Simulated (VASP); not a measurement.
# Cr in VASP: notebook

The runs below take Cr through single point, with PBE.

Everything below comes from runs of VASP 6.6.1. Logs are shortened: lines on timing, memory, paths and dates and some standing lists are left out, and cuts for length are marked.

**1. The cell of the first run**

The typed cell holds 1 atom: a = 3.893 Å, b = 3.893 Å, c = 2.403 Å, α = 35.93°, β = 144.07°, γ = 120.00°.

**2. Single point, PBE**

INCAR reads:

```
ALGO = Normal
EDIFF = 1E-6
ENCUT = 500
GGA = PE
GGA_COMPAT = False
ISIF = 2
ISMEAR = 0
LASPH = True
LCHARG = False
LREAL = False
LWAVE = False
NBANDS = 12
NELM = 120
PREC = Accurate
SIGMA = 0.1
```

KPOINTS reads:

```
k-points
0
Gamma
  9 9 39
```

POSCAR reads:

```
Cr
1.0
    3.8927050841      0.0000002572      0.0018624397
   -1.9463523193      3.3711816209     -0.0018624397
   -1.9459427478      1.1234905693      0.8510549841
Cr
1
Direct
    0.0000000000      0.0000000000      0.0000000000
```

Potentials or basis: VASP PAW PBE potentials, release 64 (Cr_pv).

On the command line:

```bash
cat potpaw_PBE.64/Cr_pv/POTCAR > POTCAR
mpirun -np 1 vasp_std > vasp.out
```

OUTCAR:

```text
EDIFF = 1E-6
   ENCUT = 500
   GGA = PE
   ISIF = 2
   ISMEAR = 0
   LASPH = True
   LREAL = False
   NELM = 120
   PREC = Accurate

 ion  position               nearest neighbor table
   1  0.000  0.000  0.000-

  LATTYP: Found a base centered monoclinic cell.
 ALAT       =     2.8222645361
 B/A-ratio  =     1.3792844291
 C/A-ratio  =     0.8513561760
 COS(beta)  =    -0.5309315027

  Lattice vectors:

 A1 = (   0.0004095715,  -2.2476910516,   0.8529174238)
 A2 = (   1.9467623363,   1.1234908265,   0.8529174238)
 A3 = (  -1.9459427478,   1.1234905693,   0.8510549841)

Analysis of symmetry for initial positions (statically):
=====================================================================
 Subroutine PRICEL returns:
 Original cell was already a primitive cell.

 Routine SETGRP: Setting up the symmetry group for a
 base centered monoclinic supercell.

 Subroutine GETGRP returns: Found  4 space group operations
 (whereof  4 operations were pure point group operations)
 out of a pool of  4 trial point group operations.

The static configuration has the point symmetry C_2h.

Analysis of symmetry for dynamics (positions and initial velocities):
=====================================================================
 Subroutine PRICEL returns:
 Original cell was already a primitive cell.

 Routine SETGRP: Setting up the symmetry group for a
 base centered monoclinic supercell.

 Subroutine GETGRP returns: Found  4 space group operations
 (whereof  4 operations were pure point group operations)
 out of a pool of  4 trial point group operations.

The dynamic configuration has the point symmetry C_2h.

 Subroutine INISYM returns: Found  4 space group operations
 (whereof  4 operations are pure point group operations),
 and found     1 'primitive' translations

----------------------------------------------------------------------------------------

                                     Primitive cell

  volume of cell :      11.1847

  direct lattice vectors                    reciprocal lattice vectors
     3.892705084  0.000000257  0.001862440     0.256703679  0.148423937  0.391017942
    -1.946352319  3.371181621 -0.001862440     0.000187060  0.296523875 -0.391017942
    -1.945942748  1.123490569  0.851054984    -0.000561358  0.000324100  1.173300814

  length of vectors
     3.892705530  3.892705530  2.402752343     0.490735646  0.490735646  1.173300993

  position of ions in fractional coordinates (direct lattice)
     0.000000000  0.000000000  0.000000000

  ion indices of the primitive-cell ions
   primitive index   ion index
                 1           1

----------------------------------------------------------------------------------------

 KPOINTS: k-points

Automatic generation of k-mesh.
 Grid dimensions read from file:
 generate k-points for:    9    9   39

 Generating k-lattice:

  Cartesian coordinates                     Fractional coordinates (reciprocal lattice)
     0.028522631  0.016491549  0.043446438     0.111111111 -0.000000000 -0.000000000
     0.000020784  0.032947097 -0.043446438    -0.000000000  0.111111111 -0.000000000
    -0.000014394  0.000008310  0.030084636    -0.000000000  0.000000000  0.025641026

  Length of vectors
     0.054526183  0.054526183  0.030084641

  Shift w.r.t. Gamma in fractional coordinates (k-lattice)
     0.000000000  0.000000000  0.000000000

 Subroutine IBZKPT returns following result:
 ===========================================

 Found    880 irreducible k-points:

 Following reciprocal coordinates:
            Coordinates               Weight
  0.000000  0.000000  0.000000      1.000000
  0.111111  0.000000  0.000000      4.000000
  0.222222  0.000000  0.000000      4.000000
  0.333333  0.000000 -0.000000      4.000000
  0.444444  0.000000  0.000000      4.000000
  0.111111  0.111111 -0.000000      2.000000
[... 16 lines left out ...]
 -0.333333  0.333333 -0.000000      2.000000
  0.444444  0.444444  0.000000      2.000000
 [... further k-points ...]
   k-points           NKPTS =    880   k-points in BZ     NKDIM =    880   number of bands    NBANDS=     12
   number of dos      NEDOS =    301   number of ions     NIONS =      1
   total plane-waves  NPLWV =  14112
   dimension x,y,z NGX =    28 NGY =   28 NGZ =   18
   dimension x,y,z NGXF=    56 NGYF=   56 NGZF=   36
   ions per type =               1
   NGX,Y,Z   is equivalent  to a cutoff of  11.96, 11.96, 12.45 a.u.
   NGXF,Y,Z  is equivalent  to a cutoff of  23.92, 23.92, 24.91 a.u.
 SYSTEM =  unknown system
   PREC   = accura    normal or accurate (medium, high low for compatibility)
   ISTART =      0    job   : 0-new  1-cont  2-samecut
   ICHARG =      2    charge: 1-file 2-atom 10-const
   ISPIN  =      1    spin polarized calculation?
   LNONCOLLINEAR =      F non collinear calculations
   LSORBIT =      F    spin-orbit coupling
   LASPH  =      T    aspherical Exc in radial PAW
   ENCUT  =  500.0 eV  36.75 Ry    6.06 a.u.   7.10  7.10  4.38*2*pi/ulx,y,z
   NELM   =    120;   NELMIN=  2; NELMDL= -5     # of ELM steps
   EDIFF  = 0.1E-05   stopping-criterion for ELM
   LREAL  =      F    real-space projection
   EDIFFG = 0.1E-04   stopping-criterion for IOM
   NSW    =      0    number of steps for IOM
   IBRION =     -1    ionic relax: 0-MD 1-quasi-New 2-CG
   NFREE  =      0    steps in history (QN), initial steepest desc. (CG)
   ISIF   =      2    stress and relaxation
   ISYM   =      2    0-nonsym 1-usesym 2-fastsym
   POTIM  = 0.5000    time-step for ionic-motion
   TEBEG  =    0.0;   TEEND  =   0.0 temperature during run
   PSTRESS=    0.0 pullay stress
   NELECT =      12.0000    total number of electrons
   NUPDOWN=      -1.0000    fix difference up-down
   EMIN   =  10.00;   EMAX   =-10.00  energy-range for DOS
   EFERMI =   0.00;   METHOD = LEGACY
   ISMEAR =     0;   SIGMA  =   0.10  broadening in eV -4-tet -1-fermi 0-gaus
   EFERMI_NEDOS =   21; number of points for ismear=-14 and -15
   IALGO  =     38    algorithm
   IMIX   =      4    mixing-type and parameters
     AMIX     =   0.40;   BMIX     =  1.00
     AMIX_MAG =   1.60;   BMIX_MAG =  1.00
  volume/ion in A,a.u.               =      11.18        75.48
  Fermi-wavevector in a.u.,A,eV,Ry     =   1.675948  3.167082 38.216057  2.808801
  Thomas-Fermi vector in A             =   2.760477
   LORBIT       =      0    0 simple, 1 ext, 2 COOP (PROOUT), +10 PAW based schemes
   GGA     = PE    functional components
   LHFCALC =     F    Hartree Fock is set to
   AEXX    =    0.0000 exact exchange contribution
   IVDW    =     0    specifies the selected vdW correction
   LEPSILON=     F    determine dielectric tensor
   LRPA    =     F    only Hartree local field effects (RPA)
 non-spin polarized calculation
 Gauss-broadening in eV      SIGMA  =   0.10
  energy-cutoff  :      500.00
  volume of cell :       11.18
 maximum number of plane-waves:       297
   NGX = 13   NGY = 13   NGZ =  9

 number of electron      11.9999998 magnetization

 Free energy of the ion-electron system (eV)
  ---------------------------------------------------
  ext. energy  EPLUGINS =         0.00000000
  ---------------------------------------------------
  free energy    TOTEN  =        -9.48531020 eV

  energy without entropy =       -9.48243477  energy(sigma->0) =       -9.48387248

 E-fermi :  11.4682     XC(G=0): -13.8581

 val. band max:       11.4655411286   @ k =   0.3333  -0.4444   0.2821
 cond. band min:      11.4685986991   @ k =   0.4444   0.1111   0.0513
 fundamental gap:      0.0030575705
 Fermi energy:        11.4681647591

 k-point     1 :       0.0000    0.0000    0.0000
  band No.  band energies     occupation
      1     -31.3207      2.00000
      2     -31.1929      2.00000
      3     -31.1908      2.00000
      4       3.4754      2.00000
      5      10.1499      2.00000
      6      10.1501      2.00000
      7      11.0362      2.00000
      8      12.6961      0.00000
      9      12.7026      0.00000
     10      18.5778      0.00000
     11      33.3488      0.00000
     12      33.3757      0.00000

 k-point     2 :       0.1111    0.0000    0.0000
  band No.  band energies     occupation
      1     -31.4065      2.00000
      2     -31.2547      2.00000
      3     -31.1930      2.00000
      4       3.9985      2.00000
      5       9.9809      2.00000
      6      10.1785      2.00000
      7      11.2411      1.99868
      8      12.5652      0.00000
      9      12.7201      0.00000
     10      18.5777      0.00000
     11      32.1692      0.00000
     12      33.4777      0.00000

 k-point     3 :       0.2222    0.0000    0.0000
  band No.  band energies     occupation
      1     -31.6835      2.00000
      2     -31.3458      2.00000
      3     -31.1970      2.00000
      4       5.3528      2.00000
      5       9.5599      2.00000
      6      10.0001      2.00000
      7      12.0476      0.00000
      8      12.4896      0.00000
      9      12.8099      0.00000
     10      18.5773      0.00000
     11      28.9568      0.00000
     12      32.4893      0.00000
[... 286 lines left out ...]
 k-point    23 :      -0.3333    0.3333   -0.0000
  band No.  band energies     occupation
      1     -31.9767      2.00000
      2     -31.9033      2.00000
      3     -31.3131      2.00000
      4       8.3952      2.00000
      5       8.9044      2.00000
      6       9.5624      2.00000
      7      12.9072      0.00000
      8      13.0457      0.00000
      9      18.5711      0.00000
     10      19.8137      0.00000
     11      20.4583      0.00000
     12      23.1238      0.00000

 k-point    24 :       0.4444    0.4444    0.0000
  band No.  band energies     occupation
      1     -32.2608      2.00000
      2     -31.6260      2.00000
      3     -31.2486      2.00000
      4       6.8456      2.00000
      5       8.9622      2.00000
      6      12.3984      0.00000
      7      12.7981      0.00000
      8      12.8372      0.00000
      9      14.3932      0.00000
     10      18.5739      0.00000
     11      22.8235      0.00000
     12      28.1577      0.00000

 [... further k-points ...]
[... 5 lines left out ...]
  --------------------------------------------------------------------------------------
  -------------------------------------------------------------------------------------
  Total        0.9444980      0.9421636     -0.0318466     -0.0020216     -0.0005059      0.0008763
  in kB      135.2967340    134.9623397     -4.5619387     -0.2895939     -0.0724754      0.1255316
  external PRESSURE =      88.5657117 kB  Pullay stress =       0.0000000 kB

 VOLUME and BASIS-vectors are now :
 -----------------------------------------------------------------------------
  energy-cutoff  :      500.00
  volume of cell :       11.18
      direct lattice vectors                 reciprocal lattice vectors
     3.892705084  0.000000257  0.001862440     0.256703679  0.148423937  0.391017942
    -1.946352319  3.371181621 -0.001862440     0.000187060  0.296523875 -0.391017942
    -1.945942748  1.123490569  0.851054984    -0.000561358  0.000324100  1.173300814

 POSITION                                       TOTAL-FORCE (eV/Angst)
 -----------------------------------------------------------------------------------
      0.00000      0.00000      0.00000        -0.000000      0.000000      0.000000
 -----------------------------------------------------------------------------------
    total drift:                               -0.000000     -0.000000     -0.000000

  FREE ENERGIE OF THE ION-ELECTRON SYSTEM (eV)
  ---------------------------------------------------
  free  energy   TOTEN  =        -9.4853101967 eV

  energy  without entropy=       -9.4824347702  energy(sigma->0) =       -9.48387248
```

Run time: 3.6 min. Hardware: 1 thread of Intel Xeon Platinum 8259CL at 2.50GHz (Skylake/Cascade Lake), shared host; peak memory 0.24 GiB.

Results:

| Property | Result |
| --- | --- |
| Free energy | -9.4853 eV |
| Pressure | 8.9 GPa |
| Band gap on the k mesh | zero (bands 6 and 7 overlap by 2.56 eV) |

Caveat: the stress differs along the axes, from -0 to 14 GPa; the run has no spin polarisation. Spin polarisation is off, so any magnetic state and its effect on volume and gap are missing.

**3. Single point, PBE**

INCAR reads:

```
SYSTEM = Cr
PREC = Accurate ; ENCUT = 520
EDIFF = 1E-7 ; ISMEAR = 0
SIGMA = 0.1 ; LREAL = .FALSE.
LASPH = .TRUE. ; NELM = 60
ALGO = Fast ; ISIF = 2
LWAVE = .FALSE. ; LCHARG = .TRUE.
GGA = PE ; LELF = .TRUE.
LVHAR = .TRUE. ; NBANDS = 12
ISYM = 0
```

KPOINTS reads:

```
regular mesh
0
G
  9 9 39
  0 0 0
```

POSCAR is that of step 2.

Potentials or basis: VASP PAW PBE potentials, release 64 (Cr_pv).

On the command line:

```bash
cat potpaw_PBE.64/Cr_pv/POTCAR > POTCAR
mpirun -np 1 vasp_std > vasp.out
```

It took 13 min on 1 thread of Intel Xeon 8259CL, shared host; peak memory 0.34 GiB.

The run converged. Its results:

* Free energy: -9.4855 eV
* Pressure: 9.1 GPa
* Band gap on the k mesh: zero (bands 6 and 7 overlap by 2.56 eV)

Stress tensor (GPa, compression positive):
```
13.81 -0.03  0.01
-0.03 13.77 -0.01
 0.01 -0.01 -0.18
```

Levels at points of the mesh, in eV from the Fermi level:
```
           k point  band 3  band 4  band 5  band 6  band 7  band 8  band 9  band 10
(0.00, 0.00, 0.00)  -42.66   -7.99   -1.32   -1.32   -0.43    1.23    1.23     7.11
```

Caveat: the stress differs along the axes, from -0 to 14 GPa; the run has no spin polarisation. Spin polarisation is off, so any magnetic state and its effect on volume and gap are missing.

**4. Single point, PBE**

This run uses another cell than the first one, of 11.24 Å³/atom.

INCAR reads:

```
PREC     = Accurate       # precision mode
ENCUT    = 520            # plane-wave cutoff, eV
EDIFF    = 1E-7           # SCF threshold, eV
ISMEAR   = 0              # smearing method
SIGMA    = 0.1            # smearing width, eV
LREAL    = F              # projectors in reciprocal space
LASPH    = T              # aspherical terms in the spheres
NELM     = 80             # most SCF steps
ALGO     = Fast           # electronic algorithm
ISIF     = 2              # what is computed and relaxed
LWAVE    = F              # write WAVECAR
LCHARG   = F              # write CHGCAR
GGA      = PE             # functional
NBANDS   = 12             # bands
ISYM     = 0
```

KPOINTS reads:

```
regular mesh
0
Gamma
  9 9 39
```

POSCAR reads:

```
Cr
1.0
    3.8927055296      0.0000000000      0.0000000000
   -1.9463527648      3.3711818781      0.0000000000
   -1.9463527648      1.1237272927      0.8563601538
Cr
1
Direct
    0.0000000000      0.0000000000      0.0000000000
```

Potentials or basis: VASP PAW PBE potentials, release 64 (Cr_pv).

On the command line:

```bash
cat potpaw_PBE.64/Cr_pv/POTCAR > POTCAR
mpirun -np 1 vasp_std > vasp.out
```

OUTCAR:

```text
PREC = Accurate
   ENCUT = 520
   EDIFF = 1E-7
   ISMEAR = 0
   LREAL = F
   LASPH = T
   NELM = 80
   ISIF = 2
   GGA = PE
   ISYM = 0

 ion  position               nearest neighbor table
   1  0.000  0.000  0.000-

IMPORTANT INFORMATION: All symmetrisations will be switched off!
NOSYMM: (Re-)initialisation of all symmetry stuff for point group C_1.

----------------------------------------------------------------------------------------

                                     Primitive cell

[... 520 lines left out ...]
      7      12.5835      0.00000
      8      12.9023      0.00000
      9      13.1394      0.00000
     10      18.5046      0.00000
     11      24.8034      0.00000
     12      30.5458      0.00000

 [... further k-points ...]
[... 5 lines left out ...]
  --------------------------------------------------------------------------------------
  -------------------------------------------------------------------------------------
  Total        0.8954639      0.8918251     -0.1413965     -0.0031509     -0.0070205      0.0121601
  in kB      127.6640138    127.1452278    -20.1585418     -0.4492153     -1.0009013      1.7336344
  external PRESSURE =      78.2169000 kB  Pullay stress =       0.0000000 kB

 VOLUME and BASIS-vectors are now :
 -----------------------------------------------------------------------------
  energy-cutoff  :      520.00
  volume of cell :       11.24
      direct lattice vectors                 reciprocal lattice vectors
     3.892705530  0.000000000  0.000000000     0.256890739  0.148315937  0.389244329
    -1.946352765  3.371181878  0.000000000     0.000000000  0.296631875 -0.389244329
    -1.946352765  1.123727293  0.856360154     0.000000000  0.000000000  1.167732987

 POSITION                                       TOTAL-FORCE (eV/Angst)
 -----------------------------------------------------------------------------------
      0.00000      0.00000      0.00000        -0.000000      0.000000      0.000000
 -----------------------------------------------------------------------------------
    total drift:                               -0.000000      0.000000      0.000000

  FREE ENERGIE OF THE ION-ELECTRON SYSTEM (eV)
  ---------------------------------------------------
  free  energy   TOTEN  =        -9.4851342995 eV

  energy  without entropy=       -9.4822586656  energy(sigma->0) =       -9.48369648
```

OSZICAR:

```text
N       E                     dE             d eps       ncg     rms          rms(c)
DAV:   1     0.801422943149E+02    0.80142E+02   -0.71077E+03 38064   0.120E+03
DAV:   2    -0.987827953134E+01   -0.90021E+02   -0.86677E+02 38624   0.298E+02
DAV:   3    -0.110782255310E+02   -0.11999E+01   -0.11937E+01 41700   0.412E+01
DAV:   4    -0.110844136234E+02   -0.61881E-02   -0.61879E-02 40256   0.295E+00
DAV:   5    -0.110844864291E+02   -0.72806E-04   -0.72805E-04 41024   0.294E-01    0.133E+01
RMM:   6    -0.951002009301E+01    0.15745E+01   -0.37833E+00 40506   0.232E+01    0.182E+00
RMM:   7    -0.949498381294E+01    0.15036E-01   -0.61415E-02 42175   0.304E+00    0.102E+00
RMM:   8    -0.948553937785E+01    0.94444E-02   -0.78592E-03 43666   0.104E+00    0.228E-01
RMM:   9    -0.948514346762E+01    0.39591E-03   -0.21655E-03 43582   0.613E-01    0.558E-02
RMM:  10    -0.948513907611E+01    0.43915E-05   -0.18820E-04 46615   0.206E-01    0.146E-02
RMM:  11    -0.948513546455E+01    0.36116E-05   -0.34608E-05 45416   0.805E-02    0.372E-03
RMM:  12    -0.948513395994E+01    0.15046E-05   -0.38167E-06 45752   0.282E-02    0.295E-03
RMM:  13    -0.948513425841E+01   -0.29847E-06   -0.14099E-06 36143   0.161E-02    0.137E-03
RMM:  14    -0.948513429948E+01   -0.41069E-07   -0.26712E-07 29593   0.672E-03
   1 F= -.94851343E+01 E0= -.94836965E+01  d E =-.287563E-02
```

Wall time 10 min (1 thread of Intel Xeon 8259CL, shared host); peak memory 0.34 GiB.

Results:

```
Free energy            : -9.4851 eV
Pressure               : 7.8 GPa
Band gap on the k mesh : zero (bands 6 and 7 overlap by 2.50 eV)
```

Caveat: the stress differs along the axes, from -2 to 13 GPa; the run has no spin polarisation.

**5. Summary**

```tsv
cell	cutoff (eV)	gap on the mesh (eV)	pressure (GPa)
a = 3.893, b = 3.893, c = 2.403 Å, angles 35.9, 144.1, 120.0°, 1 atom	500	none	8.9
a = 3.893, b = 3.893, c = 2.403 Å, angles 35.9, 144.1, 120.0°, 1 atom	520	none	9.1
a = 3.893, b = 3.893, c = 2.405 Å, angles 36.0, 144.0, 120.0°, 1 atom	520	none	7.8
```

Alike in all rows: task single point; level PBE; potentials or basis VASP PAW PBE potentials, release 64 (Cr_pv); no spin polarisation; k mesh 9 × 9 × 39; smearing gaussian 0.1 eV.

Caveats: the run has no spin polarisation; the stress differs along the axes, from -0 to 14 GPa (at least some runs); the stress differs along the axes, from -2 to 13 GPa (at least some runs).

Absolute energies hang on the potentials; compare differences alone.
